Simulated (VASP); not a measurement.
# Be (Fm-3m) in VASP: notebook

Runs on Be. Level: PBEsol. Tasks: single point, relaxation of cell and atoms.

Program: VASP 6.6.1. These are calculated values, not measurements. Logs are shortened: lines on timing, memory, paths and dates and some standing lists are left out, and cuts for length are marked.

### 1 The cell of the first run

The structure is cubic, space group Fm-3m (No. 225). The conventional cell has a = 3.147 Å, b = 3.147 Å, c = 3.147 Å, α = 90.00°, β = 90.00°, γ = 90.00°. Be (site symmetry m-3m) has 12 Be at 2.22 Å within 2.9 Å.

This isn't the form of Be at room conditions, which is hcp.

### 2 Single point, PBEsol

Contents of INCAR:

```
ALGO = Normal ; EDIFF = 1E-7
ENCUT = 520 ; GGA = PS
ISIF = 2 ; ISMEAR = 0
LASPH = T ; LCHARG = F
LREAL = F ; LWAVE = F
NBANDS = 7 ; NELM = 80
PREC = Accurate ; SIGMA = 0.1
```

Contents of KPOINTS:

```
k-points
0
Gamma
  30 30 30
```

Contents of POSCAR:

```
Be
1.0
    0.0000000000      1.5732812113      1.5732812113
    1.5732812113      0.0000000000      1.5732812113
    1.5732812113      1.5732812113      0.0000000000
Be
1
Direct
    0.5000000000      0.5000000000      0.5000000000
```

Potentials or basis: VASP PAW PBE potentials, release 64 (Be).

Run with:

```
> cat potpaw_PBE.64/Be/POTCAR > POTCAR
> mpirun -np 1 vasp_std > vasp.out
```

OUTCAR:

```text
EDIFF = 1E-7
   ENCUT = 520
   GGA = PS
   ISIF = 2
   ISMEAR = 0
   LASPH = T
   LREAL = F
   NELM = 80
   PREC = Accurate

 ion  position               nearest neighbor table
   1  0.500  0.500  0.500-

  LATTYP: Found a face centered cubic cell.
 ALAT       =     3.1465624226

  Lattice vectors:

 A1 = (   0.0000000000,   1.5732812113,   1.5732812113)
 A2 = (   1.5732812113,   0.0000000000,   1.5732812113)
 A3 = (   1.5732812113,   1.5732812113,   0.0000000000)

Analysis of symmetry for initial positions (statically):
=====================================================================
 Subroutine PRICEL returns:
 Original cell was already a primitive cell.

 Routine SETGRP: Setting up the symmetry group for a
 face centered cubic supercell.

 Subroutine GETGRP returns: Found 48 space group operations
 (whereof 48 operations were pure point group operations)
 out of a pool of 48 trial point group operations.

The static configuration has the point symmetry O_h .

Analysis of symmetry for dynamics (positions and initial velocities):
=====================================================================
 Subroutine PRICEL returns:
 Original cell was already a primitive cell.

 Routine SETGRP: Setting up the symmetry group for a
 face centered cubic supercell.

 Subroutine GETGRP returns: Found 48 space group operations
 (whereof 48 operations were pure point group operations)
 out of a pool of 48 trial point group operations.

The dynamic configuration has the point symmetry O_h .

 Subroutine INISYM returns: Found 48 space group operations
 (whereof 48 operations are pure point group operations),
 and found     1 'primitive' translations

----------------------------------------------------------------------------------------

                                     Primitive cell

  volume of cell :       7.7884

  direct lattice vectors                    reciprocal lattice vectors
     0.000000000  1.573281211  1.573281211    -0.317807139  0.317807139  0.317807139
     1.573281211  0.000000000  1.573281211     0.317807139 -0.317807139  0.317807139
     1.573281211  1.573281211  0.000000000     0.317807139  0.317807139 -0.317807139

  length of vectors
     2.224955626  2.224955626  2.224955626     0.550458111  0.550458111  0.550458111

  position of ions in fractional coordinates (direct lattice)
     0.500000000  0.500000000  0.500000000

  ion indices of the primitive-cell ions
   primitive index   ion index
                 1           1

----------------------------------------------------------------------------------------

 KPOINTS: k-points

Automatic generation of k-mesh.
 Grid dimensions read from file:
 generate k-points for:   30   30   30

 Generating k-lattice:

  Cartesian coordinates                     Fractional coordinates (reciprocal lattice)
    -0.010593571  0.010593571  0.010593571     0.033333333  0.000000000  0.000000000
     0.010593571 -0.010593571  0.010593571     0.000000000  0.033333333  0.000000000
     0.010593571  0.010593571 -0.010593571     0.000000000  0.000000000  0.033333333

  Length of vectors
     0.018348604  0.018348604  0.018348604

  Shift w.r.t. Gamma in fractional coordinates (k-lattice)
     0.000000000  0.000000000  0.000000000

 Subroutine IBZKPT returns following result:
 ===========================================

 Found    752 irreducible k-points:

 Following reciprocal coordinates:
            Coordinates               Weight
  0.000000  0.000000  0.000000      1.000000
  0.033333  0.000000  0.000000      8.000000
  0.066667  0.000000  0.000000      8.000000
  0.100000  0.000000  0.000000      8.000000
  0.133333  0.000000  0.000000      8.000000
  0.166667  0.000000  0.000000      8.000000
[... 16 lines left out ...]
  0.233333  0.033333  0.000000     24.000000
  0.266667  0.033333  0.000000     24.000000
 [... further k-points ...]
   k-points           NKPTS =    752   k-points in BZ     NKDIM =    752   number of bands    NBANDS=      7
   number of dos      NEDOS =    301   number of ions     NIONS =      1
   total plane-waves  NPLWV =   5832
   dimension x,y,z NGX =    18 NGY =   18 NGZ =   18
   dimension x,y,z NGXF=    36 NGYF=   36 NGZF=   36
   ions per type =               1
   NGX,Y,Z   is equivalent  to a cutoff of  13.45, 13.45, 13.45 a.u.
   NGXF,Y,Z  is equivalent  to a cutoff of  26.90, 26.90, 26.90 a.u.
 SYSTEM =  unknown system
   PREC   = accura    normal or accurate (medium, high low for compatibility)
   ISTART =      0    job   : 0-new  1-cont  2-samecut
   ICHARG =      2    charge: 1-file 2-atom 10-const
   ISPIN  =      1    spin polarized calculation?
   LNONCOLLINEAR =      F non collinear calculations
   LSORBIT =      F    spin-orbit coupling
   LASPH  =      T    aspherical Exc in radial PAW
   ENCUT  =  520.0 eV  38.22 Ry    6.18 a.u.   4.14  4.14  4.14*2*pi/ulx,y,z
   NELM   =     80;   NELMIN=  2; NELMDL= -5     # of ELM steps
   EDIFF  = 0.1E-06   stopping-criterion for ELM
   LREAL  =      F    real-space projection
   EDIFFG = 0.1E-05   stopping-criterion for IOM
   NSW    =      0    number of steps for IOM
   IBRION =     -1    ionic relax: 0-MD 1-quasi-New 2-CG
   NFREE  =      0    steps in history (QN), initial steepest desc. (CG)
   ISIF   =      2    stress and relaxation
   ISYM   =      2    0-nonsym 1-usesym 2-fastsym
   POTIM  = 0.5000    time-step for ionic-motion
   TEBEG  =    0.0;   TEEND  =   0.0 temperature during run
   PSTRESS=    0.0 pullay stress
   NELECT =       2.0000    total number of electrons
   NUPDOWN=      -1.0000    fix difference up-down
   EMIN   =  10.00;   EMAX   =-10.00  energy-range for DOS
   EFERMI =   0.00;   METHOD = LEGACY
   ISMEAR =     0;   SIGMA  =   0.10  broadening in eV -4-tet -1-fermi 0-gaus
   EFERMI_NEDOS =   21; number of points for ismear=-14 and -15
   IALGO  =     38    algorithm
   IMIX   =      4    mixing-type and parameters
     AMIX     =   0.40;   BMIX     =  1.00
     AMIX_MAG =   1.60;   BMIX_MAG =  1.00
  volume/ion in A,a.u.               =       7.79        52.56
  Fermi-wavevector in a.u.,A,eV,Ry     =   1.040563  1.966379 14.732005  1.082772
  Thomas-Fermi vector in A             =   2.175145
   LORBIT       =      0    0 simple, 1 ext, 2 COOP (PROOUT), +10 PAW based schemes
   GGA     = PS    functional components
   LHFCALC =     F    Hartree Fock is set to
   AEXX    =    0.0000 exact exchange contribution
   IVDW    =     0    specifies the selected vdW correction
   LEPSILON=     F    determine dielectric tensor
   LRPA    =     F    only Hartree local field effects (RPA)
 non-spin polarized calculation
 Gauss-broadening in eV      SIGMA  =   0.10
  energy-cutoff  :      520.00
  volume of cell :        7.79
 maximum number of plane-waves:       222
 NGX is ok and might be reduce to    18
   NGX =  9   NGY =  9   NGZ =  9

 number of electron       2.0000000 magnetization

 Free energy of the ion-electron system (eV)
  ---------------------------------------------------
  ext. energy  EPLUGINS =         0.00000000
  ---------------------------------------------------
  free energy    TOTEN  =        -3.91913814 eV

  energy without entropy =       -3.91879499  energy(sigma->0) =       -3.91896656

 E-fermi :   7.6577     XC(G=0): -10.6611

 val. band max:        7.6553038506   @ k =  -0.3667   0.3333   0.0000
 cond. band min:       7.6579170762   @ k =  -0.3333   0.4000   0.0667
 fundamental gap:      0.0026132256
 Fermi energy:         7.6577209404

 k-point     1 :       0.0000    0.0000    0.0000
  band No.  band energies     occupation
      1      -4.2905      2.00000
      2      27.2544      0.00000
      3      27.2544      0.00000
      4      27.2544      0.00000
      5      36.9633      0.00000
      6      36.9633      0.00000
      7      36.9633      0.00000

 k-point     2 :       0.0333    0.0000    0.0000
  band No.  band energies     occupation
      1      -4.2537      2.00000
      2      26.9486      0.00000
      3      27.1882      0.00000
      4      27.1882      0.00000
      5      36.3378      0.00000
      6      37.0905      0.00000
      7      37.0905      0.00000

 k-point     3 :       0.0667    0.0000    0.0000
  band No.  band energies     occupation
      1      -4.1430      2.00000
      2      26.0693      0.00000
      3      27.0027      0.00000
      4      27.0027      0.00000
      5      35.5880      0.00000
      6      37.4481      0.00000
      7      37.4481      0.00000

 k-point     4 :       0.1000    0.0000    0.0000
  band No.  band energies     occupation
      1      -3.9586      2.00000
      2      24.7396      0.00000
      3      26.7296      0.00000
      4      26.7296      0.00000
      5      35.2079      0.00000
      6      37.9627      0.00000
      7      37.9627      0.00000

 k-point     5 :       0.1333    0.0000    0.0000
  band No.  band energies     occupation
      1      -3.7004      2.00000
      2      23.1269      0.00000
      3      26.4061      0.00000
      4      26.4061      0.00000
      5      35.1635      0.00000
      6      38.4930      0.00000
      7      38.4930      0.00000

 k-point     6 :       0.1667    0.0000    0.0000
  band No.  band energies     occupation
      1      -3.3688      2.00000
      2      21.3731      0.00000
      3      26.0646      0.00000
      4      26.0646      0.00000
      5      35.3611      0.00000
      6      38.7932      0.00000
      7      38.7932      0.00000

 k-point     7 :       0.2000    0.0000    0.0000
  band No.  band energies     occupation
      1      -2.9640      2.00000
      2      19.5717      0.00000
      3      25.7297      0.00000
      4      25.7297      0.00000
      5      35.7211      0.00000
      6      38.6202      0.00000
      7      38.6202      0.00000

 k-point     8 :       0.2333    0.0000    0.0000
  band No.  band energies     occupation
      1      -2.4873      2.00000
      2      17.7795      0.00000
      3      25.4179      0.00000
      4      25.4179      0.00000
      5      36.1701      0.00000
      6      38.0388      0.00000
      7      38.0388      0.00000

 k-point     9 :       0.2667    0.0000    0.0000
  band No.  band energies     occupation
      1      -1.9405      2.00000
      2      16.0319      0.00000
      3      25.1397      0.00000
      4      25.1397      0.00000
      5      36.6031      0.00000
      6      37.2877      0.00000
      7      37.2877      0.00000

 k-point    10 :       0.3000    0.0000    0.0000
  band No.  band energies     occupation
      1      -1.3274      2.00000
      2      14.3534      0.00000
      3      24.9006      0.00000
      4      24.9006      0.00000
      5      36.5229      0.00000
      6      36.5229      0.00000
      7      36.8341      0.00000

 k-point    11 :       0.3333    0.0000    0.0000
  band No.  band energies     occupation
      1      -0.6549      2.00000
      2      12.7644      0.00000
      3      24.7029      0.00000
      4      24.7029      0.00000
      5      35.8186      0.00000
      6      35.8186      0.00000
      7      36.7373      0.00000
[... 51 lines left out ...]
 k-point    17 :       0.0333    0.0333    0.0000
  band No.  band energies     occupation
      1      -4.2414      2.00000
      2      26.9702      0.00000
      3      26.9702      0.00000
      4      27.2550      0.00000
      5      35.8614      0.00000
      6      37.3337      0.00000
      7      37.3337      0.00000

 k-point    18 :       0.0667    0.0333    0.0000
  band No.  band energies     occupation
      1      -4.1553      2.00000
      2      26.3509      0.00000
      3      26.6542      0.00000
      4      27.2473      0.00000
      5      35.1258      0.00000
      6      37.6301      0.00000
      7      37.7902      0.00000

 k-point    19 :       0.1000    0.0333    0.0000
  band No.  band energies     occupation
      1      -3.9954      2.00000
      2      25.1902      0.00000
      3      26.2790      0.00000
      4      27.1459      0.00000
      5      34.7132      0.00000
      6      37.9581      0.00000
      7      38.3877      0.00000

 k-point    20 :       0.1333    0.0333    0.0000
  band No.  band energies     occupation
      1      -3.7617      2.00000
      2      23.6753      0.00000
      3      25.8811      0.00000
      4      26.9440      0.00000
      5      34.6452      0.00000
      6      38.3389      0.00000
      7      39.0084      0.00000

 k-point    21 :       0.1667    0.0333    0.0000
  band No.  band energies     occupation
      1      -3.4544      2.00000
      2      21.9681      0.00000
      3      25.4890      0.00000
      4      26.6742      0.00000
      5      34.8248      0.00000
      6      38.5150      0.00000
      7      39.4545      0.00000

 k-point    22 :       0.2000    0.0333    0.0000
  band No.  band energies     occupation
      1      -3.0738      2.00000
      2      20.1818      0.00000
      3      25.1236      0.00000
      4      26.3691      0.00000
      5      35.1407      0.00000
      6      38.1690      0.00000
      7      39.4804      0.00000

 k-point    23 :       0.2333    0.0333    0.0000
  band No.  band energies     occupation
      1      -2.6206      2.00000
      2      18.3860      0.00000
      3      24.7987      0.00000
      4      26.0533      0.00000
      5      35.4356      0.00000
      6      37.6080      0.00000
      7      39.0384      0.00000

 k-point    24 :       0.2667    0.0333    0.0000
  band No.  band energies     occupation
      1      -2.0965      2.00000
      2      16.6230      0.00000
      3      24.5231      0.00000
      4      25.7430      0.00000
      5      35.4002      0.00000
      6      37.4024      0.00000
      7      38.3282      0.00000

 [... further k-points ...]
[... 5 lines left out ...]
  --------------------------------------------------------------------------------------
  -------------------------------------------------------------------------------------
  Total        0.0178592      0.0178592      0.0178592      0.0000000      0.0000000      0.0000000
  in kB        3.6738734      3.6738734      3.6738734      0.0000000      0.0000000      0.0000000
  external PRESSURE =       3.6738734 kB  Pullay stress =       0.0000000 kB

 VOLUME and BASIS-vectors are now :
 -----------------------------------------------------------------------------
  energy-cutoff  :      520.00
  volume of cell :        7.79
      direct lattice vectors                 reciprocal lattice vectors
     0.000000000  1.573281211  1.573281211    -0.317807139  0.317807139  0.317807139
     1.573281211  0.000000000  1.573281211     0.317807139 -0.317807139  0.317807139
     1.573281211  1.573281211  0.000000000     0.317807139  0.317807139 -0.317807139

 POSITION                                       TOTAL-FORCE (eV/Angst)
 -----------------------------------------------------------------------------------
      1.57328      1.57328      1.57328         0.000000      0.000000      0.000000
 -----------------------------------------------------------------------------------
    total drift:                                0.000000      0.000000      0.000000

  FREE ENERGIE OF THE ION-ELECTRON SYSTEM (eV)
  ---------------------------------------------------
  free  energy   TOTEN  =        -3.9191381350 eV

  energy  without entropy=       -3.9187949894  energy(sigma->0) =       -3.91896656
```

Run time: 26 s. Hardware: 1 thread of Intel Xeon Platinum 8488C (Sapphire Rapids), shared host; peak memory 0.14 GiB.

What came out:

| Quantity | Value |
| --- | --- |
| Free energy | -3.9191 eV |
| Pressure | 0.4 GPa |
| Band gap on the k mesh | zero (bands 1 and 2 overlap by 0.71 eV) |

Levels at points of the mesh, in eV from the Fermi level:
```tsv
k point	band 1	band 2	band 3	band 4	band 5
(0.00, 0.00, 0.00)	-11.95	19.60	19.60	19.60	29.31
(0.50, 0.00, 0.00)	-5.38	0.04	16.63	16.63	26.42
(0.50, 0.50, 0.00)	-2.73	3.87	9.58	9.58	15.26
```

Caveat: the PAW data sets were made with another functional, which shifts forces and pressure a little.

### 3 Relaxation of cell and atoms, PBEsol

This run uses another cell than the first one, of 7.83 Å³/atom.

Contents of INCAR:

```
  PREC = Accurate
  ENCUT = 600
  EDIFF = 1E-7
  ISMEAR = 0
  SIGMA = 0.1
  LREAL = F
  LASPH = T
  NELM = 80
  ALGO = Normal
  ISIF = 3
  LWAVE = F
  LCHARG = F
  GGA = PS
  IBRION = 2
  NSW = 100
  EDIFFG = -0.01
```

Contents of KPOINTS:

```
Automatic mesh
0
Gamma
  30 30 30
```

Contents of POSCAR:

```
Be
1.0
    0.0000000000      1.5763153982      1.5763153982
    1.5763153982      0.0000000000      1.5763153982
    1.5763153982      1.5763153982      0.0000000000
Be
1
Direct
    0.5000000000      0.5000000000      0.5000000000
```

Potentials or basis: VASP PAW PBE potentials, release 64 (Be).

Run with:

```
> cat potpaw_PBE.64/Be/POTCAR > POTCAR
> mpirun -np 1 vasp_std > vasp.out
```

It took 26 s on 1 thread of Intel Xeon Platinum 8488C (Sapphire Rapids), shared host; peak memory 0.14 GiB.

It converged, with:

```
Free energy                           : -3.9192 eV
Relaxed volume                        : 7.81 Å³/atom
Relaxed cell                          : a = 2.227 Å, b = 2.227 Å, c = 2.227 Å, α = 60.00°, β = 60.00°, γ = 60.00°
Space group after relaxing (to 0.1 Å) : Fm-3m (No. 225)
Energy gained by relaxing             : 0.0 meV/atom
Ionic steps                           : 2
Pressure after relaxing               : 0.0 GPa
Band gap on the k mesh                : zero (bands 1 and 2 overlap by 0.70 eV)
```

Final structure:
```cif
data_structure
_symmetry_space_group_name_H-M 'P 1'
_symmetry_Int_Tables_number 1
_cell_length_a 2.2275
_cell_length_b 2.2275
_cell_length_c 2.2275
_cell_angle_alpha 60.000
_cell_angle_beta 60.000
_cell_angle_gamma 60.000
_cell_volume 7.81
loop_
_atom_site_label
_atom_site_type_symbol
_atom_site_fract_x
_atom_site_fract_y
_atom_site_fract_z
_atom_site_occupancy
Be1 Be 0.50000 0.50000 0.50000 1
```

Levels at points of the mesh, in eV from the Fermi level:
```tsv
k point	band 1	band 2	band 3	band 4
(0.00, 0.00, 0.00)	-11.93	19.54	19.54	19.54
(0.50, 0.00, 0.00)	-5.36	0.03	16.58	16.58
(0.50, 0.50, 0.00)	-2.72	3.86	9.56	9.56
```

Caveat: the PAW data sets were made with another functional, which shifts forces and pressure a little.

(Part 1 of 2 ends here.)
